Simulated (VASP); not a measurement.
Set up this calculation in VASP 6.6.1, as the native input.

```yaml
Task: single point
Functional: PBE
Potentials_or_basis: VASP PAW PBE potentials, release 64 (Br)
Cutoff: 500 eV
k_mesh: 5 × 5 × 3
Occupations: fermi-dirac, width 0.02 eV
Spin: no spin polarisation
Dipole_correction: no
Further_INCAR_settings: ALGO = Normal; EDIFF = 1e-06; NBANDS = 22
```

The structure of Br lies in POSCAR:

```
Br
1.0
    3.4292128250     -2.3681017607      0.0000000000
    3.4292128250      2.3681017607      0.0000000000
    0.0000000000      0.0000000000      8.8729766646
Br
4
Direct
    0.8651000000      0.1349000000      0.1099000000
    0.6349000000      0.3651000000      0.6099000000
    0.1349000000      0.8651000000      0.8901000000
    0.3651000000      0.6349000000      0.3901000000
```

These files were run (other wordings do the same):

INCAR

```
ALGO = Normal
EDIFF = 1E-6
ENCUT = 500
GGA = PE
GGA_COMPAT = False
ISIF = 2
ISMEAR = -1
LASPH = True
LCHARG = True
LELF = True
LREAL = False
LVHAR = True
LWAVE = False
NBANDS = 22
NELM = 120
PREC = Accurate
SIGMA = 0.02
```

KPOINTS

```
k-points
0
Gamma
  5 5 3
```

Potentials or basis: VASP PAW PBE potentials, release 64 (Br).

Launch:

```sh
$ cat potpaw_PBE.64/Br/POTCAR > POTCAR
$ mpirun -np 1 vasp_std > vasp.out
```

It gave:

```yaml
Pressure: 0.2 GPa
Largest_force: 0.266 eV/Å
Band_gap_on_the_k_mesh: 1.73 eV (least direct gap 1.75 eV)
```

Caveat: this functional lacks dispersion, which holds the molecules together, so the pressure and a relaxed volume are unreliable.

It took 43 s on 1 thread of Intel Xeon 8481C, on a shared host, peak memory 0.24 GiB.
